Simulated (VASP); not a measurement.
A run of VASP 6.6.1:

Contents of INCAR:

```
SYSTEM = NiW7S16
PREC     = Accurate       ! precision mode
ENCUT    = 350            ! plane-wave cutoff, eV
EDIFF    = 1E-5           ! SCF threshold, eV
ISMEAR   = 0              ! smearing method
SIGMA    = 0.03           ! smearing width, eV
LREAL    = Auto         
LASPH    = .TRUE.         ! aspherical terms in the spheres
NELM     = 120            ! most SCF steps
ALGO     = Normal         ! electronic algorithm
ISIF     = 2              ! what is computed and relaxed
LWAVE    = .FALSE.        ! write WAVECAR
LCHARG   = .FALSE.        ! write CHGCAR
ISPIN    = 2              ! spin polarisation
MAGMOM   = 0 0 0 0 0 0 0 0 0 0 0 0 0 0 0 0 0 0 0 0 0 0 0 0 ! initial moments
LORBIT   = 11             ! projections on sites
NUPDOWN  = 0              ! fixed moment
LMAXMIX  = 4              ! l up to which the mixer works
LDAU     = .TRUE.         ! DFT+U
LDAUTYPE = 2            
LDAUL    = 2 -1 -1        ! shell
LDAUU    = 5 0 0          ! U, eV
LDAUJ    = 0 0 0        
LDAUPRINT= 1            
GGA      = PS             ! functional
IBRION   = 2              ! ionic algorithm
NSW      = 60             ! ionic steps
EDIFFG   = -0.03          ! ionic threshold
ISYM     = 0            
KPAR     = 4
```

Contents of KPOINTS:

```
regular mesh
0
G
  3 3 2
  0 0 0
```

POSCAR

```
NiW7S16
1.0
    6.3064000000      0.0000000000      0.0000000000
   -3.1532000000      5.4615026064      0.0000000000
    0.0000000000      0.0000000000     12.3230000000
Ni W S
1 7 16
Direct
    0.1741700000      0.3394660000      0.2501290000
    0.1660420000      0.8369630000      0.2478290000
    0.6687480000      0.3245940000      0.2507190000
    0.6639930000      0.8383010000      0.2492630000
    0.3429080000      0.1726730000      0.7493450000
    0.3296130000      0.6632780000      0.7473910000
    0.8327850000      0.1692110000      0.7500780000
    0.8234900000      0.6560310000      0.7507120000
    0.1701730000      0.3387730000      0.6243420000
    0.1713720000      0.8308990000      0.6216590000
    0.6564450000      0.3266510000      0.6215030000
    0.6655260000      0.8391850000      0.6201220000
    0.3357980000      0.1685910000      0.1260830000
    0.3442650000      0.6680620000      0.1214560000
    0.8291910000      0.1651010000      0.1242550000
    0.8425810000      0.6745210000      0.1181690000
    0.1664800000      0.3348340000      0.8749440000
    0.1553200000      0.8303200000      0.8794760000
    0.6598710000      0.3366280000      0.8777560000
    0.6686750000      0.8289550000      0.8779920000
    0.3298300000      0.1623870000      0.3793690000
    0.3319590000      0.6688190000      0.3757670000
    0.8357330000      0.1690500000      0.3746090000
    0.8323380000      0.6687840000      0.3777030000
```

Potentials or basis: VASP PAW PBE potentials, release 64 (Ni, W_sv, S).

Run with:

```console
$ cat potpaw_PBE.64/Ni/POTCAR potpaw_PBE.64/W_sv/POTCAR potpaw_PBE.64/S/POTCAR > POTCAR
$ mpirun -np 4 vasp_std > vasp.out
```

Hardware: 4 MPI ranks on AMD EPYC 9R45 (Zen 5), with other jobs on the host.

**Question.** Estimate the wall time of this run.

**Answer.** Run time: 100 min on 4 MPI ranks on AMD EPYC 9R45 (Zen 5), on a shared host, peak memory 0.7 GiB a rank. Counts: scf iterations 407, k points 10, ion steps 43.
